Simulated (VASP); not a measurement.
# TaTe (Pm-3m) in VASP: a series of runs

Runs on TaTe. Level: PBE. Tasks: single point.

Program: VASP 6.6.1. These are calculated values, not measurements. Logs are shortened: lines on timing, memory, paths and dates and some standing lists are left out, and cuts for length are marked.

## 1. The cell of the first run

Symmetry: Pm-3m, No. 221, cubic system. The conventional cell has a = 3.617 Å, b = 3.617 Å, c = 3.617 Å, α = 90.00°, β = 90.00°, γ = 90.00°. Ta (site symmetry m-3m) has 8 Te at 3.13 Å and 6 Ta at 3.62 Å within 4.1 Å. Te (site symmetry m-3m) has 8 Ta at 3.13 Å and 6 Te at 3.62 Å within 4.1 Å.

## 2. Single point, PBE

File INCAR:

```
SYSTEM = TaTe
PREC = Accurate ; ENCUT = 500
EDIFF = 1E-6 ; ISMEAR = 0
SIGMA = 0.018000000000000002 ; LREAL = .FALSE.
LASPH = .TRUE. ; NELM = 120
ALGO = Normal ; ISIF = 2
LWAVE = .FALSE. ; LCHARG = .FALSE.
GGA = PE ; NBANDS = 16
GGA_COMPAT = .FALSE.
```

File KPOINTS:

```
regular mesh
0
G
  7 7 7
  0 0 0
```

File POSCAR:

```
TaTe
1.0
    3.6169455900      0.0000000000      0.0000000000
    0.0000000000      3.6169455900      0.0000000000
    0.0000000000      0.0000000000      3.6169455900
Ta Te
1 1
Direct
    0.0000000000      0.0000000000      0.0000000000
    0.5000000000      0.5000000000      0.5000000000
```

Potentials or basis: VASP PAW PBE potentials, release 64 (Ta_pv, Te).

The run is started by

```
$ cat potpaw_PBE.64/Ta_pv/POTCAR potpaw_PBE.64/Te/POTCAR > POTCAR
$ mpirun -np 1 vasp_std > vasp.out
```

OUTCAR:

```text
SYSTEM = TaTe
   PREC = Accurate
   ENCUT = 500
   EDIFF = 1E-6
   ISMEAR = 0
   LREAL = .FALSE.
   LASPH = .TRUE.
   NELM = 120
   ISIF = 2
   GGA = PE

 ion  position               nearest neighbor table
   1  0.000  0.000  0.000-   2 3.13   2 3.13   2 3.13   2 3.13   2 3.13   2 3.13   2 3.13   2 3.13

   2  0.500  0.500  0.500-   1 3.13   1 3.13   1 3.13   1 3.13   1 3.13   1 3.13   1 3.13   1 3.13

  LATTYP: Found a simple cubic cell.
 ALAT       =     3.6169455900

  Lattice vectors:

 A1 = (   3.6169455900,   0.0000000000,   0.0000000000)
 A2 = (   0.0000000000,   3.6169455900,   0.0000000000)
 A3 = (   0.0000000000,   0.0000000000,   3.6169455900)

Analysis of symmetry for initial positions (statically):
=====================================================================
 Subroutine PRICEL returns:
 Original cell was already a primitive cell.

 Routine SETGRP: Setting up the symmetry group for a
 simple cubic supercell.

 Subroutine GETGRP returns: Found 48 space group operations
 (whereof 48 operations were pure point group operations)
 out of a pool of 48 trial point group operations.

The static configuration has the point symmetry O_h .

Analysis of symmetry for dynamics (positions and initial velocities):
=====================================================================
 Subroutine PRICEL returns:
 Original cell was already a primitive cell.

 Routine SETGRP: Setting up the symmetry group for a
 simple cubic supercell.

 Subroutine GETGRP returns: Found 48 space group operations
 (whereof 48 operations were pure point group operations)
 out of a pool of 48 trial point group operations.

The dynamic configuration has the point symmetry O_h .

 Subroutine INISYM returns: Found 48 space group operations
 (whereof 48 operations are pure point group operations),
 and found     1 'primitive' translations

----------------------------------------------------------------------------------------

                                     Primitive cell

  volume of cell :      47.3180

  direct lattice vectors                    reciprocal lattice vectors
     3.616945590  0.000000000  0.000000000     0.276476374  0.000000000  0.000000000
     0.000000000  3.616945590  0.000000000     0.000000000  0.276476374  0.000000000
     0.000000000  0.000000000  3.616945590     0.000000000  0.000000000  0.276476374

  length of vectors
     3.616945590  3.616945590  3.616945590     0.276476374  0.276476374  0.276476374

  position of ions in fractional coordinates (direct lattice)
     0.000000000  0.000000000  0.000000000
     0.500000000  0.500000000  0.500000000

  ion indices of the primitive-cell ions
   primitive index   ion index
                 1           1
                 2           2

----------------------------------------------------------------------------------------

 KPOINTS: regular mesh

Automatic generation of k-mesh.
 Grid dimensions read from file:
 generate k-points for:    7    7    7

 Generating k-lattice:

  Cartesian coordinates                     Fractional coordinates (reciprocal lattice)
     0.039496625  0.000000000  0.000000000     0.142857143  0.000000000  0.000000000
     0.000000000  0.039496625  0.000000000     0.000000000  0.142857143  0.000000000
     0.000000000  0.000000000  0.039496625     0.000000000  0.000000000  0.142857143

  Length of vectors
     0.039496625  0.039496625  0.039496625

  Shift w.r.t. Gamma in fractional coordinates (k-lattice)
     0.000000000  0.000000000  0.000000000

 Subroutine IBZKPT returns following result:
 ===========================================

 Found     20 irreducible k-points:

 Following reciprocal coordinates:
            Coordinates               Weight
  0.000000  0.000000  0.000000      1.000000
  0.142857  0.000000  0.000000      6.000000
  0.285714  0.000000  0.000000      6.000000
  0.428571  0.000000  0.000000      6.000000
  0.142857  0.142857  0.000000     12.000000
  0.285714  0.142857  0.000000     24.000000
[... 12 lines left out ...]
  0.428571  0.428571  0.285714     24.000000
  0.428571  0.428571  0.428571      8.000000
   k-points           NKPTS =     20   k-points in BZ     NKDIM =     20   number of bands    NBANDS=     16
   number of dos      NEDOS =    301   number of ions     NIONS =      2
   total plane-waves  NPLWV =  21952
   dimension x,y,z NGX =    28 NGY =   28 NGZ =   28
   dimension x,y,z NGXF=    56 NGYF=   56 NGZF=   56
   ions per type =               1   1
   NGX,Y,Z   is equivalent  to a cutoff of  12.87, 12.87, 12.87 a.u.
   NGXF,Y,Z  is equivalent  to a cutoff of  25.74, 25.74, 25.74 a.u.
 SYSTEM =  TaTe
   PREC   = accura    normal or accurate (medium, high low for compatibility)
   ISTART =      0    job   : 0-new  1-cont  2-samecut
   ICHARG =      2    charge: 1-file 2-atom 10-const
   ISPIN  =      1    spin polarized calculation?
   LNONCOLLINEAR =      F non collinear calculations
   LSORBIT =      F    spin-orbit coupling
   LASPH  =      T    aspherical Exc in radial PAW
   ENCUT  =  500.0 eV  36.75 Ry    6.06 a.u.   6.59  6.59  6.59*2*pi/ulx,y,z
   NELM   =    120;   NELMIN=  2; NELMDL= -5     # of ELM steps
   EDIFF  = 0.1E-05   stopping-criterion for ELM
   LREAL  =      F    real-space projection
   EDIFFG = 0.1E-04   stopping-criterion for IOM
   NSW    =      0    number of steps for IOM
   IBRION =     -1    ionic relax: 0-MD 1-quasi-New 2-CG
   NFREE  =      0    steps in history (QN), initial steepest desc. (CG)
   ISIF   =      2    stress and relaxation
   ISYM   =      2    0-nonsym 1-usesym 2-fastsym
   POTIM  = 0.5000    time-step for ionic-motion
   TEBEG  =    0.0;   TEEND  =   0.0 temperature during run
   PSTRESS=    0.0 pullay stress
   NELECT =      17.0000    total number of electrons
   NUPDOWN=      -1.0000    fix difference up-down
   EMIN   =  10.00;   EMAX   =-10.00  energy-range for DOS
   EFERMI =   0.00;   METHOD = LEGACY
   ISMEAR =     0;   SIGMA  =   0.02  broadening in eV -4-tet -1-fermi 0-gaus
   EFERMI_NEDOS =   21; number of points for ismear=-14 and -15
   IALGO  =     38    algorithm
   IMIX   =      4    mixing-type and parameters
     AMIX     =   0.40;   BMIX     =  1.00
     AMIX_MAG =   1.60;   BMIX_MAG =  1.00
  volume/ion in A,a.u.               =      23.66       159.66
  Fermi-wavevector in a.u.,A,eV,Ry     =   1.163811  2.199284 18.428496  1.354456
  Thomas-Fermi vector in A             =   2.300356
   LORBIT       =      0    0 simple, 1 ext, 2 COOP (PROOUT), +10 PAW based schemes
   GGA     = PE    functional components
   LHFCALC =     F    Hartree Fock is set to
   AEXX    =    0.0000 exact exchange contribution
   IVDW    =     0    specifies the selected vdW correction
   LEPSILON=     F    determine dielectric tensor
   LRPA    =     F    only Hartree local field effects (RPA)
 non-spin polarized calculation
 Gauss-broadening in eV      SIGMA  =   0.02
  energy-cutoff  :      500.00
  volume of cell :       47.32
 maximum number of plane-waves:      1225
 NGX is ok and might be reduce to    28
   NGX = 13   NGY = 13   NGZ = 13

 number of electron      17.0000002 magnetization

 Free energy of the ion-electron system (eV)
  ---------------------------------------------------
  ext. energy  EPLUGINS =         0.00000000
  ---------------------------------------------------
  free energy    TOTEN  =       -14.10860991 eV

  energy without entropy =      -14.10771437  energy(sigma->0) =      -14.10816214

 E-fermi :   7.8102     XC(G=0): -11.0942

 val. band max:        7.7629742188   @ k =   0.4286   0.4286   0.1429
 cond. band min:       7.8127676311   @ k =   0.4286   0.4286   0.1429
 fundamental gap:      0.0497934123
 Fermi energy:         7.8101851313

 k-point     1 :       0.0000    0.0000    0.0000
  band No.  band energies     occupation
      1     -27.6095      2.00000
      2     -27.6095      2.00000
      3     -27.6095      2.00000
      4      -5.9794      2.00000
      5       5.5483      2.00000
      6       5.5483      2.00000
[... 8 lines left out ...]
     15      15.4956      0.00000
     16      19.7890      0.00000

 k-point     2 :       0.1429    0.0000    0.0000
  band No.  band energies     occupation
      1     -27.6236      2.00000
      2     -27.6082      2.00000
      3     -27.6082      2.00000
      4      -5.7801      2.00000
      5       3.9403      2.00000
      6       5.6553      2.00000
[... 8 lines left out ...]
     15      16.0843      0.00000
     16      18.5974      0.00000

 k-point     3 :       0.2857    0.0000    0.0000
  band No.  band energies     occupation
      1     -27.6550      2.00000
      2     -27.6053      2.00000
      3     -27.6053      2.00000
      4      -5.2485      2.00000
      5       1.8368      2.00000
      6       5.4825      2.00000
[... 8 lines left out ...]
     15      16.1561      0.00000
     16      16.3082      0.00000

 k-point     4 :       0.4286    0.0000    0.0000
  band No.  band energies     occupation
      1     -27.6801      2.00000
      2     -27.6029      2.00000
      3     -27.6029      2.00000
      4      -4.6762      2.00000
      5       0.4235      2.00000
      6       5.1874      2.00000
[... 8 lines left out ...]
     15      13.8512      0.00000
     16      14.4938      0.00000

 k-point     5 :       0.1429    0.1429    0.0000
  band No.  band energies     occupation
      1     -27.6227      2.00000
      2     -27.6217      2.00000
      3     -27.6070      2.00000
      4      -5.5915      2.00000
      5       3.8120      2.00000
      6       4.2948      2.00000
[... 8 lines left out ...]
     15      15.9283      0.00000
     16      16.6701      0.00000

 k-point     6 :       0.2857    0.1429    0.0000
  band No.  band energies     occupation
      1     -27.6534      2.00000
      2     -27.6190      2.00000
      3     -27.6041      2.00000
      4      -5.0936      2.00000
      5       2.0044      2.00000
      6       4.3864      2.00000
[... 8 lines left out ...]
     15      14.4984      0.00000
     16      16.2077      0.00000

 k-point     7 :       0.4286    0.1429    0.0000
  band No.  band energies     occupation
      1     -27.6783      2.00000
      2     -27.6165      2.00000
      3     -27.6018      2.00000
      4      -4.5691      2.00000
      5       0.6888      2.00000
      6       4.5422      2.00000
[... 8 lines left out ...]
     15      14.0199      0.00000
     16      15.0477      0.00000

 k-point     8 :       0.2857    0.2857    0.0000
  band No.  band energies     occupation
      1     -27.6505      2.00000
      2     -27.6491      2.00000
      3     -27.6015      2.00000
      4      -4.6960      2.00000
      5       2.1417      2.00000
      6       3.1764      2.00000
[... 8 lines left out ...]
     15      16.2534      0.00000
     16      16.3172      0.00000

 k-point     9 :       0.4286    0.2857    0.0000
  band No.  band energies     occupation
      1     -27.6743      2.00000
      2     -27.6469      2.00000
      3     -27.5995      2.00000
      4      -4.3024      2.00000
      5       1.4180      2.00000
      6       3.3525      2.00000
[... 8 lines left out ...]
     15      16.5372      0.00000
     16      16.5597      0.00000
[... 96 lines left out ...]
 k-point    15 :       0.4286    0.2857    0.1429
  band No.  band energies     occupation
      1     -27.6726      2.00000
      2     -27.6454      2.00000
      3     -27.6126      2.00000
      4      -4.1653      2.00000
      5       1.5985      2.00000
      6       3.2835      2.00000
[... 8 lines left out ...]
     15      14.6640      0.00000
     16      16.4684      0.00000

 k-point    16 :       0.4286    0.4286    0.1429
  band No.  band energies     occupation
      1     -27.6696      2.00000
      2     -27.6693      2.00000
      3     -27.6105      2.00000
      4      -3.8921      2.00000
      5       2.2739      2.00000
      6       2.5051      2.00000
[... 8 lines left out ...]
     15      14.8178      0.00000
     16      17.1019      0.00000

 k-point    17 :       0.2857    0.2857    0.2857
  band No.  band energies     occupation
      1     -27.6465      2.00000
      2     -27.6441      2.00000
      3     -27.6441      2.00000
      4      -4.1808      2.00000
      5       3.0543      2.00000
      6       3.0543      2.00000
[... 8 lines left out ...]
     15      14.5246      0.00000
     16      17.5800      0.00000

 k-point    18 :       0.4286    0.2857    0.2857
  band No.  band energies     occupation
      1     -27.6688      2.00000
      2     -27.6430      2.00000
      3     -27.6413      2.00000
      4      -3.8128      2.00000
      5       2.0052      2.00000
      6       2.9732      2.00000
[... 8 lines left out ...]
     15      13.8439      0.00000
     16      17.1526      0.00000

 k-point    19 :       0.4286    0.4286    0.2857
  band No.  band energies     occupation
      1     -27.6659      2.00000
      2     -27.6655      2.00000
      3     -27.6395      2.00000
      4      -3.4648      2.00000
      5       2.2880      2.00000
      6       2.3223      2.00000
[... 8 lines left out ...]
     15      13.4686      0.00000
     16      15.3031      0.00000

 k-point    20 :       0.4286    0.4286    0.4286
  band No.  band energies     occupation
      1     -27.6630      2.00000
      2     -27.6625      2.00000
      3     -27.6625      2.00000
      4      -3.0188      2.00000
      5       2.1812      2.00000
      6       2.1812      2.00000
[... 8 lines left out ...]
     15      12.2112      0.00000
     16      13.1768      0.00000

------------------------ aborting loop because EDIFF is reached ----------------------------------------

  FORCE on cell =-STRESS in cart. coord.  units (eV):
  Direction    XX          YY          ZZ          XY          YZ          ZX
  --------------------------------------------------------------------------------------
  -------------------------------------------------------------------------------------
  Total       -4.8947204     -4.8947204     -4.8947204      0.0000000      0.0000000     -0.0000000
  in kB     -165.7343569   -165.7343569   -165.7343569      0.0000000      0.0000000     -0.0000000
  external PRESSURE =    -165.7343569 kB  Pullay stress =       0.0000000 kB

 VOLUME and BASIS-vectors are now :
 -----------------------------------------------------------------------------
  energy-cutoff  :      500.00
  volume of cell :       47.32
      direct lattice vectors                 reciprocal lattice vectors
     3.616945590  0.000000000  0.000000000     0.276476374  0.000000000  0.000000000
     0.000000000  3.616945590  0.000000000     0.000000000  0.276476374  0.000000000
     0.000000000  0.000000000  3.616945590     0.000000000  0.000000000  0.276476374

 POSITION                                       TOTAL-FORCE (eV/Angst)
 -----------------------------------------------------------------------------------
      0.00000      0.00000      0.00000         0.000000      0.000000      0.000000
      1.80847      1.80847      1.80847         0.000000      0.000000      0.000000
 -----------------------------------------------------------------------------------
    total drift:                               -0.000000      0.000000     -0.000000

  FREE ENERGIE OF THE ION-ELECTRON SYSTEM (eV)
  ---------------------------------------------------
  free  energy   TOTEN  =       -14.1086099121 eV

  energy  without entropy=      -14.1077143679  energy(sigma->0) =      -14.10816214
```

Wall time 24 s (1 thread of Intel Xeon 8259CL, shared host); peak memory 0.16 GiB.

What came out:

```
Free energy            : -14.1086 eV
Pressure               : -16.6 GPa
Band gap on the k mesh : zero (an odd number of electrons rules out a gap without spin polarisation)
```

Caveat: the cell stands under tension; spin-orbit coupling is left out, which moves the levels of the heavy elements.

## 3. Single point, PBE

File INCAR:

```
SYSTEM = TaTe
PREC = Accurate ; ENCUT = 500
EDIFF = 1E-6 ; ISMEAR = 0
SIGMA = 0.019000000000000003 ; LREAL = .False.
LASPH = .True. ; NELM = 120
ALGO = Normal ; ISIF = 2
LWAVE = .False. ; LCHARG = .False.
GGA = PE ; NBANDS = 16
GGA_COMPAT = .False.
```

File KPOINTS:

```
Automatic mesh
0
Gamma
  7 7 7
  0 0 0
```

POSCAR is that of step 2.

Potentials or basis: VASP PAW PBE potentials, release 64 (Ta_pv, Te).

The run is started by

```
$ cat potpaw_PBE.64/Ta_pv/POTCAR potpaw_PBE.64/Te/POTCAR > POTCAR
$ mpirun -np 1 vasp_std > vasp.out
```

Wall time 22 s (1 thread of Intel Xeon 8259CL, shared host); peak memory 0.16 GiB.

Results (log left out):

```yaml
Free_energy: -14.1087 eV
Pressure: -16.6 GPa
Band_gap_on_the_k_mesh: zero (an odd number of electrons rules out a gap without spin polarisation)
```

Levels at points of the mesh, in eV from the Fermi level:
```csv
k point,band 6,band 7,band 8,band 9,band 10,band 11
"(0.00, 0.00, 0.00)",-2.26,-1.60,-1.60,-1.60,0.43,1.01
```

Caveat: the cell stands under tension; spin-orbit coupling is left out, which moves the levels of the heavy elements.

(Continued in part 2 of 2.)
